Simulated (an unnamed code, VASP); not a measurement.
## One calculation of Ta5N6, two programs

Contents of POSCAR:

```
Ta5N6
1.0
    5.1996298250      0.0000000000      0.0000000000
   -2.5998149125      4.5030115188      0.0000000000
    0.0000000000      0.0000000000     16.7310778219
Ta N
10 12
Direct
    0.0000000000      0.0000000000      0.2390760501
    0.3333333333      0.6666666667      0.3260507001
    0.6666666667      0.3333333333      0.3260507001
    0.0000000000      0.0000000000      0.4130253500
    0.3333333333      0.6666666667      0.5000000000
    0.6666666667      0.3333333333      0.5000000000
    0.0000000000      0.0000000000      0.5869746500
    0.3333333333      0.6666666667      0.6739492999
    0.6666666667      0.3333333333      0.6739492999
    0.0000000000      0.0000000000      0.7609239499
    0.0000000000      0.3924063645      0.2390760501
    0.3924063645      0.0000000000      0.2390760501
    0.6075936355      0.6075936355      0.2390760501
    0.0000000000      0.3924063645      0.4130253500
    0.3924063645      0.0000000000      0.4130253500
    0.6075936355      0.6075936355      0.4130253500
    0.0000000000      0.3924063645      0.5869746500
    0.3924063645      0.0000000000      0.5869746500
    0.6075936355      0.6075936355      0.5869746500
    0.0000000000      0.3924063645      0.7609239499
    0.3924063645      0.0000000000      0.7609239499
    0.6075936355      0.6075936355      0.7609239499
```

The input INCAR.step1:

```
SYSTEM = Ta5N6
PREC = Accurate ; ENCUT = 520
ISMEAR = 0 ; SIGMA = 0.1
LREAL = Auto ; LASPH = .TRUE.
NELM = 80 ; NBANDS = 102
GGA = PE ; ALGO = Normal
EDIFF = 1E-4 ; LWAVE = .TRUE.
LCHARG = .FALSE.
```

The input INCAR.step2:

```
SYSTEM = Ta5N6
PREC = Accurate ; ENCUT = 520
EDIFF = 1E-6 ; ISMEAR = 0
SIGMA = 0.1 ; LREAL = Auto
LASPH = .TRUE. ; NELM = 80
ALGO = Normal ; ISIF = 2
LWAVE = .FALSE. ; LCHARG = .TRUE.
METAGGA = R2SCAN ; LMIXTAU = .TRUE.
LELF = .TRUE. ; LVHAR = .TRUE.
NBANDS = 102 ; ISTART = 1
```

KPOINTS

```
regular mesh
0
G
  9 9 1
  0 0 0
```

Input for the unnamed code:

```yaml
crystal:
  lattice:
    - [5.199629825, 0.0, 0.0]
    - [-2.5998149125, 4.5030115188, 0.0]
    - [0.0, 0.0, 16.7310778219]
  atoms:
    - { symbol: Ta, position: [0.0, 0.0, 0.2390760501] }
    - { symbol: "N", position: [0.0, 0.3924063645, 0.2390760501] }
    - { symbol: "N", position: [0.3924063645, 0.0, 0.2390760501] }
    - { symbol: "N", position: [0.6075936355, 0.6075936355, 0.2390760501] }
    - { symbol: Ta, position: [0.3333333333, 0.6666666667, 0.3260507001] }
    - { symbol: Ta, position: [0.6666666667, 0.3333333333, 0.3260507001] }
    - { symbol: Ta, position: [0.0, 0.0, 0.41302535] }
    - { symbol: "N", position: [0.0, 0.3924063645, 0.41302535] }
    - { symbol: "N", position: [0.3924063645, 0.0, 0.41302535] }
    - { symbol: "N", position: [0.6075936355, 0.6075936355, 0.41302535] }
    - { symbol: Ta, position: [0.3333333333, 0.6666666667, 0.5] }
    - { symbol: Ta, position: [0.6666666667, 0.3333333333, 0.5] }
    - { symbol: Ta, position: [0.0, 0.0, 0.58697465] }
    - { symbol: "N", position: [0.0, 0.3924063645, 0.58697465] }
    - { symbol: "N", position: [0.3924063645, 0.0, 0.58697465] }
    - { symbol: "N", position: [0.6075936355, 0.6075936355, 0.58697465] }
    - { symbol: Ta, position: [0.3333333333, 0.6666666667, 0.6739492999] }
    - { symbol: Ta, position: [0.6666666667, 0.3333333333, 0.6739492999] }
    - { symbol: Ta, position: [0.0, 0.0, 0.7609239499] }
    - { symbol: "N", position: [0.0, 0.3924063645, 0.7609239499] }
    - { symbol: "N", position: [0.3924063645, 0.0, 0.7609239499] }
    - { symbol: "N", position: [0.6075936355, 0.6075936355, 0.7609239499] }
basis:
  ecutwfc: 500
kpoints:
  mp_grid: { grid: [9, 9, 1] }
hamiltonian:
  xc: r2scan
scf:
  occupations: { method: gaussian, width: 0.1 }
output:
  forces: true
  stress: true
  eigenvalues: true
```

Alike in both runs: task single point; functional r2SCAN; k mesh 9 × 9 × 1; occupations gaussian, width 0.1 eV; no spin polarisation.

|  | VASP | unnamed code |
| --- | --- | --- |
| version | VASP 6.6.1 | unnamed code |
| potentials or method | VASP PAW PBE potentials, release 64 (Ta_pv, N) | scalar-relativistic, plane waves, PAW |
| plane-wave cutoff (eV) | 520 | 500 |
| valence electrons in the cell | 170 | 190 |

|  | VASP | unnamed code | unnamed code less VASP |
| --- | --- | --- | --- |
| gap on the k mesh at the Fermi level (eV) | none | none | - |
| rms of the force components (eV/Å) | 1.756 | 1.768 | +0.0123 |

VASP's potentials were made for PBE, not for r2SCAN. A gap of «none» marks a metal or a gap that the smearing closes. With one functional, cell and mesh, what is left measures potentials, basis and numerics. VASP's potentials hold 170 valence electrons a cell and the unnamed code's 190, so a difference there can come from the potentials and not from the codes.

Spin-orbit coupling is off throughout.

Time and hardware:

|  | unnamed code | VASP |
| --- | --- | --- |
| wall time | 18 s | not given |
| run on | 2 threads | 1 core |
| processor | AMD EPYC 9R45 (Zen 5) | virtual AMD Turin |
| launch command | `dft run input.yaml --threads 2 --pin off --max-ram 5120MiB --backend cpu --events-out ev --progress --plain --runs-dir out` | `mpirun -np 1 vasp_std > vasp.out` |

Each time is that of a single run on a shared host, so it is rough. A time includes anything else that the run computed. The unnamed code was a development build.
